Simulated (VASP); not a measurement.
Input of a VASP 6.6.1 run:

File POSCAR:

```
ZrS2
1.0
    3.5274231216      0.0000000000      0.0000000000
   -1.7637115608      3.0548380332      0.0000000000
    0.0000000000      0.0000000000      5.6225820232
Zr S
1 2
Direct
    0.0000000000      0.0000000000      0.0000000000
    0.3333333333      0.6666666667      0.2657459160
    0.6666666667      0.3333333333      0.7342540840
```

The input INCAR.step1:

```
  PREC = Accurate
  ENCUT = 550
  ISMEAR = -1
  SIGMA = 0.02
  LREAL = False
  LASPH = True
  NELM = 200
  LNONCOLLINEAR = True
  MAGMOM = 0 0 0 0 0 0 0 0 0
  LSORBIT = True
  GGA_COMPAT = False
  LMAXMIX = 4
  NBANDS = 37
  GGA = PE
  ALGO = Normal
  EDIFF = 1E-5
  LWAVE = True
  LCHARG = False
```

The input INCAR.step2:

```
  PREC = Accurate
  ENCUT = 550
  EDIFF = 1E-6
  ISMEAR = -1
  SIGMA = 0.02
  LREAL = False
  LASPH = True
  NELM = 200
  ALGO = Normal
  ISIF = 2
  LWAVE = False
  LCHARG = True
  LNONCOLLINEAR = True
  MAGMOM = 0 0 0 0 0 0 0 0 0
  LORBIT = 11
  LSORBIT = True
  GGA_COMPAT = False
  LORBMOM = True
  LMAXMIX = 4
  METAGGA = R2SCAN
  LMIXTAU = True
  LVHAR = True
  NBANDS = 37
  ISTART = 1
```

The input KPOINTS:

```
regular mesh
0
Gamma
  12 12 4
```

Potentials or basis: VASP PAW PBE potentials, release 64 (Zr_sv, S).

Run with:

```console
$ cat potpaw_PBE.64/Zr_sv/POTCAR potpaw_PBE.64/S/POTCAR > POTCAR
$ cp INCAR.step1 INCAR
$ mpirun -np 1 vasp_ncl > vasp.out
$ cp INCAR.step2 INCAR
$ mpirun -np 1 vasp_ncl > vasp.out
```

Q: Predict the pressure.

A: 8.4 GPa.

Q: What does it give for the largest force?

A: 0.044 eV/Å.

Moments on the atoms (μB; x, y, z):
```
Zr  0.00 0.00 0.00
S   0.00 0.00 0.00
S   0.00 0.00 0.00
```

Caveat: the cell differs from its parent crystal (strain -4.0%); the stress differs along the axes, from 5 to 10 GPa; the PAW data sets were made with another functional, which shifts forces and pressure a little.

The r2SCAN single point with spin-orbit coupling behind this (3 atoms in its input) needed 16 min on one MPI rank of Intel Xeon 6975P-C (Granite Rapids). The host was shared, so the time is rough.
